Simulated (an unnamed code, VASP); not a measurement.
**One calculation of AlP, two programs**

File INCAR:

```
PREC = Accurate
ENCUT = 400
EDIFF = 1E-6
ISMEAR = 0
SIGMA = 0.05
LREAL = False
LASPH = True
NELM = 120
ALGO = Normal
ISIF = 2
LWAVE = False
LCHARG = False
LDIPOL = True
IDIPOL = 3
DIPOL = 0.5 0.5 0.367
GGA = PE
IVDW = 12
NBANDS = 16
GGA_COMPAT = False
NELMDL = -8
```

Contents of KPOINTS:

```
Automatic mesh
0
Gamma
  9 9 1
```

File POSCAR:

```
AlP
1.0
    3.9263056458      0.0000000000      0.0000000000
   -1.9631528229      3.4002804323      0.0000000000
    0.0000000000      0.0000000000     17.5175017991
Al P
2 2
Direct
    0.3333333333      0.6666666667      0.2573854966
    0.8333333333      1.0000000000      0.4776652456
    0.6666666667      0.3333333333      0.2568859448
    1.1666666667      0.6666666667      0.4771656938
```

Input for the unnamed code:

```yaml
crystal:
  lattice:
    - [3.9263056458, 0.0, 0.0]
    - [-1.9631528229, 3.4002804323, 0.0]
    - [0.0, 0.0, 17.5175017991]
  atoms:
    - { symbol: Al, position: [0.3333333333, 0.6666666667, 0.2573854966] }
    - { symbol: P, position: [0.6666666667, 0.3333333333, 0.2568859448] }
    - { symbol: Al, position: [0.8333333333, 1.0, 0.4776652456] }
    - { symbol: P, position: [1.1666666667, 0.6666666667, 0.4771656938] }
basis:
  ecutwfc: 420
kpoints:
  mp_grid: { grid: [9, 9, 1] }
hamiltonian:
  xc: pbe
  pseudopotentials: { kind: paw, paw: { folder: soft_1 } }
  dispersion: d3bj
scf:
  occupations: { method: gaussian, width: 0.05 }
output:
  forces: true
  eigenvalues: true
efield:
  axis: 3
  dipole_correction: true
  ramp_width: 0.04
```

Alike in both runs: task single point; functional PBE; dispersion D3(BJ); k mesh 9 × 9 × 1; occupations gaussian, width 0.05 eV; no spin polarisation.

```csv
,VASP,unnamed code
version,VASP 6.6.1,unnamed code
potentials or method,"VASP PAW PBE potentials, release 64 (Al, P), cutoff 400 eV","scalar-relativistic, plane waves, PAW"
valence electrons in the cell,16,16
```

```tsv
	VASP	unnamed code	unnamed code less VASP
gap on the k mesh at the Fermi level (eV)	1.93	1.93	-0.002
least direct gap on the mesh (eV)	1.97	1.97	-0.002
rms of the force components (eV/Å)	0.076	0.076	+0.0002
```

Run times:

|  | unnamed code | VASP |
| --- | --- | --- |
| wall time | 16 s | not given |
| run on | 1 thread | 1 core |
| processor | Arm Neoverse V1 | Intel Xeon Platinum 8124M (Skylake/Cascade Lake) |
| launch command | `dft run input.yaml --threads 1 --pin off --max-ram 3072MiB --backend cpu --events-out ev --progress --plain --runs-dir out` | `mpirun -np 1 vasp_std > vasp.out` |

Each time is that of a single run on a host shared with other jobs, which can slow it. A time includes anything else that the run computed. The unnamed code was a development build.
